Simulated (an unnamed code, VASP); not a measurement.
Sn in VASP and in the unnamed code

File INCAR:

```
PREC     = Accurate       # precision mode
ENCUT    = 520            # plane-wave cutoff, eV
EDIFF    = 1E-6           # SCF threshold, eV
ISMEAR   = 1              # smearing method
SIGMA    = 0.01           # smearing width, eV
LREAL    = F              # projectors in reciprocal space
LASPH    = T              # aspherical terms in the spheres
NELM     = 60             # most SCF steps
ALGO     = Normal         # electronic algorithm
ISIF     = 2              # what is computed and relaxed
LWAVE    = F              # write WAVECAR
LCHARG   = F              # write CHGCAR
GGA      = CA             # functional
NBANDS   = 21             # bands
```

The input KPOINTS:

```
Automatic mesh
0
Gamma
  9 9 9
```

The input POSCAR:

```
Sn
1.0
    0.0000000000      3.2380799619      3.2380799619
    3.2380799619      0.0000000000      3.2380799619
    3.2380799619      3.2380799619      0.0000000000
Sn
2
Direct
    0.5000000000      0.5000000000      0.5000000000
    0.7500000000      0.7500000000      0.7500000000
```

Input for the unnamed code:

```yaml
crystal:
  lattice:
    - [0.0, 3.2380799619, 3.2380799619]
    - [3.2380799619, 0.0, 3.2380799619]
    - [3.2380799619, 3.2380799619, 0.0]
  atoms:
    - { symbol: Sn, position: [0.5, 0.5, 0.5] }
    - { symbol: Sn, position: [0.75, 0.75, 0.75] }
hamiltonian:
  xc: lda
  pseudopotentials:
    kind: paw
    paw:
      Sn: "pseudopotentials/Sn.paw"
basis:
  ecutwfc: 420
  fft_grid_basis: typed
kpoints:
  mp_grid: { grid: [9, 9, 9], shift: [0, 0, 0] }
magnetization:
  spin_polarized: false
scf:
  occupations: { method: methfessel_paxton, width: 0.01 }
  lower_state_search: "off"
output:
  stress: true
  write_density: true
  write_potential: true
  elf: true
  volumetric_format: npy
```

Alike in both runs: task single point; functional LDA; k mesh 9 × 9 × 9; occupations methfessel-paxton of order 1, width 0.01 eV; no spin polarisation.

|  | VASP | unnamed code |
| --- | --- | --- |
| version | VASP 6.6.1 | unnamed code |
| potentials or method | VASP PAW LDA potentials, release 64 (Sn_d), cutoff 520 eV | plane waves (420 eV) with PAW, scalar-relativistic |
| valence electrons in the cell | 28 | 28 |

|  | VASP | unnamed code | unnamed code less VASP |
| --- | --- | --- | --- |
| pressure (GPa) | -0.1 | -0.1 | -0.02 |

LDA's correlation is that of Perdew and Zunger in VASP and of Perdew and Wang (1992) in the unnamed code.

Run times:

|  | VASP | unnamed code |
| --- | --- | --- |
| wall time | not given | 0.84 s |
| run on | 1 core | 2 threads |
| processor | Intel Xeon Platinum 8488C (Sapphire Rapids) | Intel Xeon 6975P-C (Granite Rapids) |
| launch command | `mpirun -np 1 vasp_std > vasp.out` | `dft run input.yaml --threads 2 --pin off --max-ram 5120MiB --backend cpu --events-out ev --progress --plain --runs-dir out` |

Each run was timed once on a host shared with other jobs, which can slow it. A run may also have computed things that aren't shown. The unnamed code was a development build.
